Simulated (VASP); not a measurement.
# Br (Cmce) in VASP: further runs

The runs below take Br through single point, with LDA.

Program: VASP 6.6.1. These are calculated values, not measurements. Logs are shortened: lines on timing, memory, paths and dates and some standing lists are left out, and cuts for length are marked.

### Step 1. The cell of the first run

Symmetry: Cmce, No. 64, orthorhombic system. Conventional cell: a = 6.650 Å, b = 3.926 Å, c = 8.418 Å, α = 90.00°, β = 90.00°, γ = 90.00°. Br (site symmetry m) has 3 Br at 2.40 to 2.93 Å within 3.2 Å.

### Step 2. Single point, LDA

INCAR reads:

```
ALGO = Normal
EDIFF = 1E-6
ENCUT = 500
GGA_COMPAT = F
ISIF = 2
ISMEAR = -1
LASPH = T
LCHARG = T
LELF = T
LREAL = F
LVHAR = T
LWAVE = F
NBANDS = 22
NELM = 120
PREC = Accurate
SIGMA = 0.05
```

KPOINTS reads:

```
k-points
0
Gamma
  9 9 4
```

POSCAR reads:

```
Br
1.0
    3.3249097928     -1.9631062116      0.0000000000
    3.3249097928      1.9631062116      0.0000000000
    0.0000000000      0.0000000000      8.4177213380
Br
4
Direct
    0.8380691462      0.1619308538      0.1208481956
    0.6619308538      0.3380691462      0.6208481956
    0.1619308538      0.8380691462      0.8791518044
    0.3380691462      0.6619308538      0.3791518044
```

Potentials or basis: VASP PAW LDA potentials, release 64 (Br).

Started as:

```sh
$ cat potpaw_LDA.64/Br/POTCAR > POTCAR
$ mpirun -np 1 vasp_std > vasp.out
```

OUTCAR:

```text
EDIFF = 1E-6
   ENCUT = 500
   ISIF = 2
   ISMEAR = -1
   LASPH = T
   LREAL = F
   NELM = 120
   PREC = Accurate

 ion  position               nearest neighbor table
   1  0.838  0.162  0.121-   3 2.40
   2  0.662  0.338  0.621-   4 2.40
   3  0.162  0.838  0.879-   1 2.40
   4  0.338  0.662  0.379-   2 2.40

  LATTYP: Found a base centered orthorhombic cell.
 ALAT       =     3.9262124232
 B/A-ratio  =     1.6936983711
 C/A-ratio  =     2.1439801087

  Lattice vectors:

 A1 = (  -3.3249097928,  -1.9631062116,   0.0000000000)
 A2 = (   3.3249097928,  -1.9631062116,   0.0000000000)
 A3 = (   0.0000000000,   0.0000000000,   8.4177213380)

Analysis of symmetry for initial positions (statically):
=====================================================================
 Subroutine PRICEL returns:
 Original cell was already a primitive cell.

 Routine SETGRP: Setting up the symmetry group for a
 base centered orthorhombic supercell.

 Subroutine GETGRP returns: Found  8 space group operations
 (whereof  4 operations were pure point group operations)
 out of a pool of  8 trial point group operations.

The static configuration has the point symmetry C_2h.
 The point group associated with its full space group is D_2h.

Analysis of symmetry for dynamics (positions and initial velocities):
=====================================================================
 Subroutine PRICEL returns:
 Original cell was already a primitive cell.

 Routine SETGRP: Setting up the symmetry group for a
 base centered orthorhombic supercell.

 Subroutine GETGRP returns: Found  8 space group operations
 (whereof  4 operations were pure point group operations)
 out of a pool of  8 trial point group operations.

The dynamic configuration has the point symmetry C_2h.
 The point group associated with its full space group is D_2h.

 Subroutine INISYM returns: Found  8 space group operations
 (whereof  4 operations are pure point group operations),
 and found     1 'primitive' translations

----------------------------------------------------------------------------------------

                                     Primitive cell

  volume of cell :     109.8875

  direct lattice vectors                    reciprocal lattice vectors
     3.324909793 -1.963106212  0.000000000     0.150380020 -0.254698394  0.000000000
     3.324909793  1.963106212  0.000000000     0.150380020  0.254698394  0.000000000
     0.000000000  0.000000000  8.417721338     0.000000000  0.000000000  0.118796995

  length of vectors
     3.861192967  3.861192967  8.417721338     0.295779347  0.295779347  0.118796995

  position of ions in fractional coordinates (direct lattice)
     0.838069146  0.161930854  0.120848196
     0.661930854  0.338069146  0.620848196
     0.161930854  0.838069146  0.879151804
     0.338069146  0.661930854  0.379151804

  ion indices of the primitive-cell ions
   primitive index   ion index
                 1           1
                 2           2
                 3           3
                 4           4

----------------------------------------------------------------------------------------

 KPOINTS: k-points

Automatic generation of k-mesh.
 Grid dimensions read from file:
 generate k-points for:    9    9    4

 Generating k-lattice:

  Cartesian coordinates                     Fractional coordinates (reciprocal lattice)
     0.016708891 -0.028299822  0.000000000     0.111111111  0.000000000  0.000000000
     0.016708891  0.028299822  0.000000000     0.000000000  0.111111111  0.000000000
     0.000000000  0.000000000  0.029699249     0.000000000  0.000000000  0.250000000

  Length of vectors
     0.032864372  0.032864372  0.029699249

  Shift w.r.t. Gamma in fractional coordinates (k-lattice)
     0.000000000  0.000000000  0.000000000

 Subroutine IBZKPT returns following result:
 ===========================================

 Found     75 irreducible k-points:

 Following reciprocal coordinates:
            Coordinates               Weight
  0.000000  0.000000  0.000000      1.000000
  0.111111 -0.000000  0.000000      4.000000
  0.222222  0.000000  0.000000      4.000000
  0.333333  0.000000  0.000000      4.000000
  0.444444  0.000000  0.000000      4.000000
  0.111111  0.111111  0.000000      2.000000
[... 16 lines left out ...]
 -0.333333  0.333333  0.000000      2.000000
  0.444444  0.444444  0.000000      2.000000
 [... further k-points ...]
   k-points           NKPTS =     75   k-points in BZ     NKDIM =     75   number of bands    NBANDS=     22
   number of dos      NEDOS =    301   number of ions     NIONS =      4
   total plane-waves  NPLWV =  50176
   dimension x,y,z NGX =    28 NGY =   28 NGZ =   64
   dimension x,y,z NGXF=    56 NGYF=   56 NGZF=  128
   ions per type =               4
   NGX,Y,Z   is equivalent  to a cutoff of  12.06, 12.06, 12.64 a.u.
   NGXF,Y,Z  is equivalent  to a cutoff of  24.11, 24.11, 25.28 a.u.
 SYSTEM =  unknown system
   PREC   = accura    normal or accurate (medium, high low for compatibility)
   ISTART =      0    job   : 0-new  1-cont  2-samecut
   ICHARG =      2    charge: 1-file 2-atom 10-const
   ISPIN  =      1    spin polarized calculation?
   LNONCOLLINEAR =      F non collinear calculations
   LSORBIT =      F    spin-orbit coupling
   LASPH  =      T    aspherical Exc in radial PAW
   ENCUT  =  500.0 eV  36.75 Ry    6.06 a.u.   7.04  7.04 15.35*2*pi/ulx,y,z
   NELM   =    120;   NELMIN=  2; NELMDL= -5     # of ELM steps
   EDIFF  = 0.1E-05   stopping-criterion for ELM
   LREAL  =      F    real-space projection
   EDIFFG = 0.1E-04   stopping-criterion for IOM
   NSW    =      0    number of steps for IOM
   IBRION =     -1    ionic relax: 0-MD 1-quasi-New 2-CG
   NFREE  =      0    steps in history (QN), initial steepest desc. (CG)
   ISIF   =      2    stress and relaxation
   ISYM   =      2    0-nonsym 1-usesym 2-fastsym
   POTIM  = 0.5000    time-step for ionic-motion
   TEBEG  =    0.0;   TEEND  =   0.0 temperature during run
   PSTRESS=    0.0 pullay stress
   NELECT =      28.0000    total number of electrons
   NUPDOWN=      -1.0000    fix difference up-down
   EMIN   =  10.00;   EMAX   =-10.00  energy-range for DOS
   EFERMI =   0.00;   METHOD = LEGACY
   ISMEAR =    -1;   SIGMA  =   0.05  broadening in eV -4-tet -1-fermi 0-gaus
   EFERMI_NEDOS =   21; number of points for ismear=-14 and -15
   IALGO  =     38    algorithm
   IMIX   =      4    mixing-type and parameters
     AMIX     =   0.40;   BMIX     =  1.00
     AMIX_MAG =   1.60;   BMIX_MAG =  1.00
  volume/ion in A,a.u.               =      27.47       185.39
  Fermi-wavevector in a.u.,A,eV,Ry     =   1.037874  1.961298 14.655966  1.077183
  Thomas-Fermi vector in A             =   2.172332
   LORBIT       =      0    0 simple, 1 ext, 2 COOP (PROOUT), +10 PAW based schemes
   GGA     = CA    functional components
   LHFCALC =     F    Hartree Fock is set to
   AEXX    =    0.0000 exact exchange contribution
   IVDW    =     0    specifies the selected vdW correction
   LEPSILON=     F    determine dielectric tensor
   LRPA    =     F    only Hartree local field effects (RPA)
 non-spin polarized calculation
  energy-cutoff  :      500.00
  volume of cell :      109.89
 maximum number of plane-waves:      2821
   NGX = 15   NGY = 15   NGZ = 31

 number of electron      28.0000001 magnetization

 Free energy of the ion-electron system (eV)
  ---------------------------------------------------
  ext. energy  EPLUGINS =         0.00000000
  ---------------------------------------------------
  free energy    TOTEN  =        -8.51594209 eV

  energy without entropy =       -8.51594055  energy(sigma->0) =       -8.51594132

 E-fermi :   2.0599     XC(G=0):  -9.2966

 val. band max:        1.5507012431   @ k =   0.0000   0.0000   0.0000
 cond. band min:       2.6111712936   @ k =  -0.4444   0.4444   0.0000
 fundamental gap:      1.0604700505
 Fermi energy:         2.0599392666

 k-point     1 :       0.0000    0.0000    0.0000
  band No.  band energies     occupation
      1     -14.9101      2.00000
      2     -13.9869      2.00000
      3     -12.8178      2.00000
      4     -11.1211      2.00000
      5      -4.1029      2.00000
      6      -2.1429      2.00000
[... 14 lines left out ...]
     21      10.6184      0.00000
     22      11.5432      0.00000

 k-point     2 :       0.1111   -0.0000    0.0000
  band No.  band energies     occupation
      1     -14.8428      2.00000
      2     -13.9602      2.00000
      3     -12.7668      2.00000
      4     -11.1804      2.00000
      5      -4.0866      2.00000
      6      -2.3256      2.00000
[... 14 lines left out ...]
     21      10.6702      0.00000
     22      10.7431      0.00000

 k-point     3 :       0.2222    0.0000    0.0000
  band No.  band energies     occupation
      1     -14.6542      2.00000
      2     -13.8998      2.00000
      3     -12.6243      2.00000
      4     -11.3522      2.00000
      5      -4.0994      2.00000
      6      -2.9419      2.00000
[... 14 lines left out ...]
     21      10.5205      0.00000
     22      10.7851      0.00000

 k-point     4 :       0.3333    0.0000    0.0000
  band No.  band energies     occupation
      1     -14.3858      2.00000
      2     -13.8621      2.00000
      3     -12.4173      2.00000
      4     -11.6093      2.00000
      5      -4.2239      2.00000
      6      -3.6593      2.00000
[... 14 lines left out ...]
     21      10.7815      0.00000
     22      12.0287      0.00000

 k-point     5 :       0.4444    0.0000    0.0000
  band No.  band energies     occupation
      1     -14.1114      2.00000
      2     -13.9209      2.00000
      3     -12.1722      2.00000
      4     -11.8985      2.00000
      5      -4.3151      2.00000
      6      -4.1492      2.00000
[... 14 lines left out ...]
     21      11.9685      0.00000
     22      12.3870      0.00000

 k-point     6 :       0.1111    0.1111    0.0000
  band No.  band energies     occupation
      1     -14.8691      2.00000
      2     -13.9563      2.00000
      3     -12.7819      2.00000
      4     -11.1124      2.00000
      5      -4.0677      2.00000
      6      -2.1831      2.00000
[... 14 lines left out ...]
     21      10.8512      0.00000
     22      11.0910      0.00000

 k-point     7 :       0.2222    0.1111    0.0000
  band No.  band energies     occupation
      1     -14.7671      2.00000
      2     -13.9059      2.00000
      3     -12.7011      2.00000
      4     -11.1687      2.00000
      5      -4.0293      2.00000
      6      -2.4014      2.00000
[... 324 lines left out ...]
      6      -2.5467      2.00000
[... 14 lines left out ...]
     21      10.9810      0.00000
     22      11.1018      0.00000

 k-point    21 :       0.4444    0.3333    0.0000
  band No.  band energies     occupation
      1     -14.5350      2.00000
      2     -13.7432      2.00000
      3     -12.5019      2.00000
      4     -11.1349      2.00000
      5      -3.8449      2.00000
      6      -2.7743      2.00000
[... 14 lines left out ...]
     21      11.0940      0.00000
     22      11.1117      0.00000

 k-point    22 :      -0.4444    0.3333    0.0000
  band No.  band energies     occupation
      1     -14.3733      2.00000
      2     -13.7317      2.00000
      3     -12.3860      2.00000
      4     -11.3512      2.00000
      5      -3.9313      2.00000
      6      -3.1655      2.00000
[... 14 lines left out ...]
     21      10.9188      0.00000
     22      11.3321      0.00000

 k-point    23 :      -0.3333    0.3333    0.0000
  band No.  band energies     occupation
      1     -14.1875      2.00000
      2     -13.7899      2.00000
      3     -12.2447      2.00000
      4     -11.6529      2.00000
      5      -4.1089      2.00000
      6      -3.7859      2.00000
[... 14 lines left out ...]
     21      11.5143      0.00000
     22      12.3405      0.00000

 k-point    24 :       0.4444    0.4444    0.0000
  band No.  band energies     occupation
      1     -14.5475      2.00000
      2     -13.7210      2.00000
      3     -12.5039      2.00000
      4     -11.0489      2.00000
      5      -3.7839      2.00000
      6      -3.0514      2.00000
[... 14 lines left out ...]
     21      11.7688      0.00000
     22      11.9379      0.00000

 [... further k-points ...]

------------------------ aborting loop because EDIFF is reached ----------------------------------------

  FORCE on cell =-STRESS in cart. coord.  units (eV):
  Direction    XX          YY          ZZ          XY          YZ          ZX
  --------------------------------------------------------------------------------------
  -------------------------------------------------------------------------------------
  Total       -0.0055314      0.0424639      0.1057959      0.0000000      0.0000000      0.0000000
  in kB       -0.0806485      0.6191306      1.5425218      0.0000000      0.0000000      0.0000000
  external PRESSURE =       0.6936680 kB  Pullay stress =       0.0000000 kB

 VOLUME and BASIS-vectors are now :
 -----------------------------------------------------------------------------
  energy-cutoff  :      500.00
  volume of cell :      109.89
      direct lattice vectors                 reciprocal lattice vectors
     3.324909793 -1.963106212  0.000000000     0.150380020 -0.254698394  0.000000000
     3.324909793  1.963106212  0.000000000     0.150380020  0.254698394  0.000000000
     0.000000000  0.000000000  8.417721338     0.000000000  0.000000000  0.118796995

 POSITION                                       TOTAL-FORCE (eV/Angst)
 -----------------------------------------------------------------------------------
      3.32491     -1.32733      1.01727         0.000000      0.014074      0.013250
      3.32491     -0.63577      5.22613         0.000000     -0.014074      0.013250
      3.32491      1.32733      7.40045         0.000000     -0.014074     -0.013250
      3.32491      0.63577      3.19159         0.000000      0.014074     -0.013250
 -----------------------------------------------------------------------------------
    total drift:                               -0.000000     -0.000000      0.000000

  FREE ENERGIE OF THE ION-ELECTRON SYSTEM (eV)
  ---------------------------------------------------
  free  energy   TOTEN  =        -8.5159420852 eV

  energy  without entropy=       -8.5159405532  energy(sigma->0) =       -8.51594132
```

Wall time 2.6 min (1 thread of Intel Xeon 8481C, shared host); peak memory 0.25 GiB.

Results:

| Item | Value |
| --- | --- |
| Free energy | -8.5159 eV |
| Pressure | 0.1 GPa |
| Largest force | 0.019 eV/Å |
| Band gap on the k mesh | 1.06 eV (least direct gap 1.27 eV) |

Forces on the atoms (eV/Å):
```
Br   0.000  0.014  0.013
Br   0.000 -0.014  0.013
Br   0.000 -0.014 -0.013
Br   0.000  0.014 -0.013
```

Stress tensor (GPa, compression positive):
```
-0.01  0.00  0.00
 0.00  0.06  0.00
 0.00  0.00  0.15
```

A k mesh can miss the band edges.

### Step 3. Single point, LDA

INCAR reads:

```
SYSTEM = Br
PREC = Accurate
ENCUT = 500
EDIFF = 1E-6
ISMEAR = -1
SIGMA = 0.05
LREAL = .False.
LASPH = .True.
NELM = 120
ALGO = Normal
ISIF = 2
LWAVE = .False.
LCHARG = .False.
GGA = CA
NBANDS = 22
GGA_COMPAT = .False.
```

KPOINTS reads:

```
regular mesh
0
Gamma
  9 9 4
  0 0 0
```

POSCAR is that of step 2.

Potentials or basis: VASP PAW LDA potentials, release 64 (Br).

Started as:

```sh
$ cat potpaw_LDA.64/Br/POTCAR > POTCAR
$ mpirun -np 1 vasp_std > vasp.out
```

Wall time 2 min (1 thread of Intel Xeon 8481C, shared host); peak memory 0.26 GiB.

The run converged. Its results:

```yaml
Free_energy: -8.5159 eV
Pressure: 0.1 GPa
Largest_force: 0.019 eV/Å
Band_gap_on_the_k_mesh: 1.06 eV (least direct gap 1.27 eV)
```

Forces on the atoms (eV/Å):
```
Br   0.000  0.014  0.013
Br   0.000 -0.014  0.013
Br   0.000 -0.014 -0.013
Br   0.000  0.014 -0.013
```

Stress tensor (GPa, compression positive):
```
-0.01  0.00  0.00
 0.00  0.06  0.00
 0.00  0.00  0.15
```

Levels at points of the mesh, in eV from the valence-band top:
| k point | band 10 | band 11 | band 12 | band 13 | band 14 | band 15 | band 16 | band 17 | band 18 | band 19 |
| --- | --- | --- | --- | --- | --- | --- | --- | --- | --- | --- |
| (0.00, 0.00, 0.00) | -1.74 | -1.34 | -0.89 | -0.52 | 0.00 | 1.27 | 2.28 | 5.70 | 6.09 | 6.54 |
| (0.00, 0.00, 0.50) | -1.63 | -1.12 | -1.12 | -0.21 | -0.21 | 1.44 | 1.44 | 6.34 | 6.34 | 7.18 |
